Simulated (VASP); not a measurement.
# Ti2GeS (Pm) in VASP: relaxation of cell and atoms with PBE

Aim: the relaxation of cell and atoms of Ti2GeS with PBE.

Everything below comes from runs of VASP 6.6.1. Logs are shortened: lines on timing, memory, paths and dates and some standing lists are left out, and cuts for length are marked.

### Step 1. The cell of the first run

The structure is monoclinic, space group Pm (No. 6). The conventional cell has a = 3.330 Å, b = 6.673 Å, c = 3.954 Å, α = 90.00°, β = 107.56°, γ = 90.00°. Ti (site symmetry 1) has 1 Ge at 1.98 Å and 1 S at 2.27 Å within 2.6 Å. Ge (site symmetry m) has 2 Ti at 1.98 Å within 2.6 Å. Within 3.0 Å of S (site symmetry m) lie 2 Ti at 2.27 Å.

The cell was generated, and may not be a known phase.

### Step 2. Relaxation of cell and atoms, PBE, collinear spin

INCAR reads:

```
PREC = Accurate
ENCUT = 600
EDIFF = 1E-7
ISMEAR = 0
SIGMA = 0.15
LREAL = F
LASPH = T
NELM = 150
ALGO = Normal
ISIF = 3
LWAVE = F
LCHARG = F
ISPIN = 2
MAGMOM = 1 1 0 0
LORBIT = 11
LMAXMIX = 4
GGA = PE
IBRION = 2
NSW = 36
EDIFFG = -0.08
```

KPOINTS reads:

```
Automatic mesh
0
Gamma
  4 2 4
```

POSCAR reads:

```
Ti2GeS
1.0
    3.3303874400      0.0000000000      0.0000000000
    0.0000000000      6.6731082800      0.0000000000
   -1.1932080900      0.0000000000      3.7699668100
Ti Ge S
2 1 1
Direct
    0.8156334400      0.7899761400      0.9139980900
    0.8156334400      0.2100238600      0.9139980900
    0.8071007700      0.0000000000      0.2637724100
    0.9875210100      0.5000000000      0.2224725300
```

Potentials or basis: VASP PAW PBE potentials, release 64 (Ti_sv, Ge_d, S).

The run is started by

```bash
cat potpaw_PBE.64/Ti_sv/POTCAR potpaw_PBE.64/Ge_d/POTCAR potpaw_PBE.64/S/POTCAR > POTCAR
mpirun -np 1 vasp_std > vasp.out
```

OUTCAR:

```text
PREC = Accurate
   ENCUT = 600
   EDIFF = 1E-7
   ISMEAR = 0
   LREAL = F
   LASPH = T
   NELM = 150
   ISIF = 3
   ISPIN = 2
   LORBIT = 11
   GGA = PE
   IBRION = 2
   NSW = 36
   EDIFFG = -0.08

 ion  position               nearest neighbor table
   1  0.816  0.790  0.914-   3 1.98   4 2.27   2 2.80
   2  0.816  0.210  0.914-   3 1.98   4 2.27   1 2.80
   3  0.807  0.000  0.264-   1 1.98   2 1.98
   4  0.988  0.500  0.222-   1 2.27   2 2.27

  LATTYP: Found a simple monoclinic cell.
 ALAT       =     3.3303874400
 B/A-ratio  =     2.0037032929
 C/A-ratio  =     1.1873357942
 COS(beta)  =    -0.3017504099

  Lattice vectors:

 A1 = (   3.3303874400,   0.0000000000,   0.0000000000)
 A2 = (   0.0000000000,   6.6731082800,   0.0000000000)
 A3 = (  -1.1932080900,   0.0000000000,   3.7699668100)

Analysis of symmetry for initial positions (statically):
=====================================================================
 Subroutine PRICEL returns:
 Original cell was already a primitive cell.

 Routine SETGRP: Setting up the symmetry group for a
 simple monoclinic supercell.

 Subroutine GETGRP returns: Found  2 space group operations
 (whereof  2 operations were pure point group operations)
 out of a pool of  4 trial point group operations.

The static configuration has the point symmetry C_1h.

Analysis of symmetry for dynamics (positions and initial velocities):
=====================================================================
 Subroutine PRICEL returns:
 Original cell was already a primitive cell.

 Routine SETGRP: Setting up the symmetry group for a
 simple monoclinic supercell.

 Subroutine GETGRP returns: Found  2 space group operations
 (whereof  2 operations were pure point group operations)
 out of a pool of  4 trial point group operations.

The dynamic configuration has the point symmetry C_1h.

Analysis of structural, dynamic, and magnetic symmetry:
=====================================================================
 Subroutine PRICEL returns:
 Original cell was already a primitive cell.

 Routine SETGRP: Setting up the symmetry group for a
 simple monoclinic supercell.

 Subroutine GETGRP returns: Found  2 space group operations
 (whereof  2 operations were pure point group operations)
 out of a pool of  4 trial point group operations.

The overall configuration has the point symmetry C_1h.

 Subroutine INISYM returns: Found  2 space group operations
 (whereof  2 operations are pure point group operations),
 and found     1 'primitive' translations

----------------------------------------------------------------------------------------

                                     Primitive cell

  volume of cell :      83.7839

  direct lattice vectors                    reciprocal lattice vectors
     3.330387440  0.000000000  0.000000000     0.300265365  0.000000000  0.095035071
     0.000000000  6.673108280  0.000000000     0.000000000  0.149855204  0.000000000
    -1.193208090  0.000000000  3.769966810     0.000000000  0.000000000  0.265254325

  length of vectors
     3.330387440  6.673108280  3.954288216     0.314945954  0.149855204  0.265254325

  position of ions in fractional coordinates (direct lattice)
     0.815633440  0.789976140  0.913998090
     0.815633440  0.210023860  0.913998090
     0.807100770  0.000000000  0.263772410
     0.987521010  0.500000000  0.222472530

  ion indices of the primitive-cell ions
   primitive index   ion index
                 1           1
                 2           2
                 3           3
                 4           4

----------------------------------------------------------------------------------------

 KPOINTS: Automatic mesh

Automatic generation of k-mesh.
 Grid dimensions read from file:
 generate k-points for:    4    2    4

 Generating k-lattice:

  Cartesian coordinates                     Fractional coordinates (reciprocal lattice)
     0.075066341  0.000000000  0.023758768     0.250000000  0.000000000  0.000000000
     0.000000000  0.074927602  0.000000000     0.000000000  0.500000000  0.000000000
     0.000000000  0.000000000  0.066313581     0.000000000  0.000000000  0.250000000

  Length of vectors
     0.078736489  0.074927602  0.066313581

  Shift w.r.t. Gamma in fractional coordinates (k-lattice)
     0.000000000  0.000000000  0.000000000

 Subroutine IBZKPT returns following result:
 ===========================================

 Found     20 irreducible k-points:

 Following reciprocal coordinates:
            Coordinates               Weight
  0.000000  0.000000  0.000000      1.000000
  0.250000  0.000000 -0.000000      2.000000
  0.500000  0.000000 -0.000000      1.000000
  0.000000  0.500000  0.000000      1.000000
  0.250000  0.500000 -0.000000      2.000000
  0.500000  0.500000 -0.000000      1.000000
[... 12 lines left out ...]
  0.250000  0.500000  0.500000      2.000000
  0.500000  0.500000  0.500000      1.000000
   k-points           NKPTS =     20   k-points in BZ     NKDIM =     20   number of bands    NBANDS=     27
   number of dos      NEDOS =    301   number of ions     NIONS =      4
   total plane-waves  NPLWV =  48384
   dimension x,y,z NGX =    28 NGY =   54 NGZ =   32
   dimension x,y,z NGXF=    56 NGYF=  108 NGZF=   64
   ions per type =               2   1   1
   NGX,Y,Z   is equivalent  to a cutoff of  13.98, 13.45, 13.45 a.u.
   NGXF,Y,Z  is equivalent  to a cutoff of  27.95, 26.91, 26.91 a.u.
 SYSTEM =  unknown system
   PREC   = accura    normal or accurate (medium, high low for compatibility)
   ISTART =      0    job   : 0-new  1-cont  2-samecut
   ICHARG =      2    charge: 1-file 2-atom 10-const
   ISPIN  =      2    spin polarized calculation?
   LNONCOLLINEAR =      F non collinear calculations
   LSORBIT =      F    spin-orbit coupling
   LASPH  =      T    aspherical Exc in radial PAW
   ENCUT  =  600.0 eV  44.10 Ry    6.64 a.u.   6.65 13.33  7.90*2*pi/ulx,y,z
   NELM   =    150;   NELMIN=  2; NELMDL= -5     # of ELM steps
   EDIFF  = 0.1E-06   stopping-criterion for ELM
   LREAL  =      F    real-space projection
   EDIFFG = -.8E-01   stopping-criterion for IOM
   NSW    =     36    number of steps for IOM
   IBRION =      2    ionic relax: 0-MD 1-quasi-New 2-CG
   NFREE  =      1    steps in history (QN), initial steepest desc. (CG)
   ISIF   =      3    stress and relaxation
   ISYM   =      2    0-nonsym 1-usesym 2-fastsym
   POTIM  = 0.5000    time-step for ionic-motion
   TEBEG  =    0.0;   TEEND  =   0.0 temperature during run
   PSTRESS=    0.0 pullay stress
   NELECT =      44.0000    total number of electrons
   NUPDOWN=      -1.0000    fix difference up-down
   EMIN   =  10.00;   EMAX   =-10.00  energy-range for DOS
   EFERMI =   0.00;   METHOD = LEGACY
   ISMEAR =     0;   SIGMA  =   0.15  broadening in eV -4-tet -1-fermi 0-gaus
   EFERMI_NEDOS =   21; number of points for ismear=-14 and -15
   IALGO  =     38    algorithm
   IMIX   =      4    mixing-type and parameters
     AMIX     =   0.40;   BMIX     =  1.00
     AMIX_MAG =   1.60;   BMIX_MAG =  1.00
  volume/ion in A,a.u.               =      20.95       141.35
  Fermi-wavevector in a.u.,A,eV,Ry     =   1.320806  2.495961 23.735737  1.744527
  Thomas-Fermi vector in A             =   2.450605
   LORBIT       =     11    0 simple, 1 ext, 2 COOP (PROOUT), +10 PAW based schemes
   GGA     = PE    functional components
   LHFCALC =     F    Hartree Fock is set to
   AEXX    =    0.0000 exact exchange contribution
   IVDW    =     0    specifies the selected vdW correction
   LEPSILON=     F    determine dielectric tensor
   LRPA    =     F    only Hartree local field effects (RPA)
 conjugate gradient relaxation of ions
 spin polarized calculation
 Gauss-broadening in eV      SIGMA  =   0.15
  energy-cutoff  :      600.00
  volume of cell :       83.78
 maximum number of plane-waves:      2818
 NGX is ok and might be reduce to    28
   NGX = 13   NGY = 27   NGZ = 15

--------------------------------------- Ionic step        1  -------------------------------------------

 number of electron      44.0000006 magnetization       0.5889558

 Free energy of the ion-electron system (eV)
  ---------------------------------------------------
  ext. energy  EPLUGINS =         0.00000000
  ---------------------------------------------------
  free energy    TOTEN  =       -20.13009896 eV

  energy without entropy =      -20.08311128  energy(sigma->0) =      -20.10660512

------------------------ aborting loop because EDIFF is reached ----------------------------------------

  FORCE on cell =-STRESS in cart. coord.  units (eV):
  Direction    XX          YY          ZZ          XY          YZ          ZX
  --------------------------------------------------------------------------------------
  -------------------------------------------------------------------------------------
  Total        0.4680093     22.8850098     13.5972485      0.0000000      0.0000000     -6.5865454
  in kB        8.9496194    437.6240960    260.0166503      0.0000000      0.0000000   -125.9527967
  external PRESSURE =     235.5301219 kB  Pullay stress =       0.0000000 kB
[... 25 lines left out ...]
--------------------------------------- Ionic step        2  -------------------------------------------

 number of electron      43.9999977 magnetization       2.5857939

------------------------ aborting loop EDIFF was not reached (unconverged)  ----------------------------

  FORCE on cell =-STRESS in cart. coord.  units (eV):
  Direction    XX          YY          ZZ          XY          YZ          ZX
  --------------------------------------------------------------------------------------
  -------------------------------------------------------------------------------------
  Total       -4.1144581    -12.0787077    -12.6102208      0.0000000      0.0000000     -0.4716989
  in kB      -52.9617589   -155.4784582   -162.3201543      0.0000000      0.0000000     -6.0717601
  external PRESSURE =    -123.5867905 kB  Pullay stress =       0.0000000 kB
[... 2484 lines left out ...]
     26       6.0166      0.00000
     27       6.5982      0.00000

[... ionic steps 4 to 21 ...]

--------------------------------------- Ionic step       22  -------------------------------------------

 number of electron      44.0000009 magnetization      -0.0000021

------------------------ aborting loop because EDIFF is reached ----------------------------------------
[... 73 lines left out ...]
 number of electron      44.0000010 magnetization       0.0000006

 number of electron      44.0000010 magnetization      -0.0000000

 Free energy of the ion-electron system (eV)
  ---------------------------------------------------
  ext. energy  EPLUGINS =         0.00000000
  ---------------------------------------------------
  free energy    TOTEN  =       -27.92268447 eV

  energy without entropy =      -27.89655800  energy(sigma->0) =      -27.90962124

 E-fermi :   8.7890     XC(G=0): -11.6804

 val. band max:        8.6678851896   @ k =   0.0000   0.0000   0.0000
 cond. band min:       8.8147321705   @ k =   0.2500   0.5000   0.2500
 fundamental gap:      0.1468469808
 Fermi energy:         8.7890001172
[... 1234 lines left out ...]
  FREE ENERGIE OF THE ION-ELECTRON SYSTEM (eV)
  ---------------------------------------------------
  free  energy   TOTEN  =       -27.9226844677 eV

  energy  without entropy=      -27.8965580046  energy(sigma->0) =      -27.90962124

 reached required accuracy - stopping structural energy minimisation

 total charge

# of ion       s       p       d       tot
------------------------------------------
    1        2.162   6.129   1.980  10.272
    2        2.162   6.129   1.980  10.272
    3        1.169   1.232  10.019  12.421
    4        1.318   2.455   0.000   3.774
--------------------------------------------------
tot          6.812  15.947  13.980  36.739

 magnetization (x)

# of ion       s       p       d       tot
------------------------------------------
    1        0.000  -0.000  -0.000  -0.000
    2        0.000  -0.000  -0.000  -0.000
    3        0.000   0.000   0.000   0.000
    4       -0.000  -0.000   0.000  -0.000
--------------------------------------------------
tot          0.000  -0.000  -0.000  -0.000
```

Run time: 35 min. Hardware: 1 thread of Intel Xeon 6975P-C (Granite Rapids), shared host; peak memory 0.33 GiB.

What came out:

```yaml
Free_energy: -27.9227 eV
Relaxed_volume: 15.97 Å³/atom
Relaxed_cell: a = 3.155 Å, b = 6.994 Å, c = 3.463 Å, α = 90.00°, β = 123.28°, γ = 90.00°
Space_group_after_relaxing_to_0.1_Å: Amm2 (No. 38)
Energy_gained_by_relaxing: 1948.1 meV/atom
Ionic_steps: 24
Pressure_after_relaxing: 0.6 GPa
Largest_force_after_relaxing: 0.032 eV/Å
Band_gap_on_the_k_mesh: zero (filled and empty bands overlap)
Net_moment: 0.00 μB per cell
Valence_electrons_inside_the_program's_atomic_spheres: Ti 10.27; Ge 12.42; S 3.77
```

Forces in eV/Å, atoms in the order of the input:
```
Ti   0.015  0.002  0.017
Ti   0.015 -0.002  0.017
Ge  -0.025  0.000 -0.020
S   -0.004  0.000 -0.013
```

Stress tensor (GPa, compression positive):
```
0.70 0.00 0.04
0.00 0.51 0.00
0.04 0.00 0.67
```

The path:
```csv
step,energy change (eV),largest force (eV/Å),pressure (GPa),volume (Å³)
1,0.0000,15.8074,23.55,83.78
2,-0.7292,1.1275,-12.36,124.47
3,-1.3815,1.1869,-13.77,118.52
4,-2.0961,1.1645,-14.12,112.88
5,-4.0340,0.6726,-11.13,97.89
6,-4.1981,2.5560,-3.83,90.72
7,-4.2848,0.9393,-7.95,93.88
8,-4.2935,1.2398,-7.16,93.15
9,-4.8770,0.9111,-2.01,82.69
10,-5.0001,1.7462,2.46,77.38
11,-5.4015,1.6062,1.24,74.10
12,-5.8025,2.3647,2.23,67.98
13,-6.2171,1.9287,-0.59,67.03
14,-6.3032,1.7443,-1.21,66.25
15,-6.7593,1.7564,-0.49,65.17
16,-7.1533,1.3001,3.18,63.31
17,-7.5625,1.0745,-0.44,64.81
18,-7.6661,0.8575,-1.80,66.08
19,-7.6679,0.8790,-1.76,65.94
20,-7.7480,0.3172,0.10,64.69
21,-7.7527,0.3439,0.78,64.33
22,-7.7859,0.2172,-0.51,64.62
23,-7.7889,0.1731,-0.96,64.73
24,-7.7926,0.0324,0.63,63.88
```

Final structure:
```cif
data_structure
_symmetry_space_group_name_H-M 'P 1'
_symmetry_Int_Tables_number 1
_cell_length_a 3.1553
_cell_length_b 6.9935
_cell_length_c 3.4628
_cell_angle_alpha 90.000
_cell_angle_beta 123.285
_cell_angle_gamma 90.000
_cell_volume 63.88
loop_
_atom_site_label
_atom_site_type_symbol
_atom_site_fract_x
_atom_site_fract_y
_atom_site_fract_z
_atom_site_occupancy
Ti1 Ti 0.77822 0.72716 0.78929 1
Ti2 Ti 0.77822 0.27284 0.78929 1
Ge1 Ge 0.78146 0.00000 0.29111 1
S1 S 0.08798 0.50000 0.44455 1
```

Caveat: the k points lie up to 0.54 Å⁻¹ apart in the final cell; the volume moved by over 15 % at a fixed basis, so the end points are rough; the relaxation stopped at a loose force limit of 0.08 eV/Å, so its end isn't a converged minimum.

The gap in the log of VASP goes by the Fermi energy; the results here count the filled bands.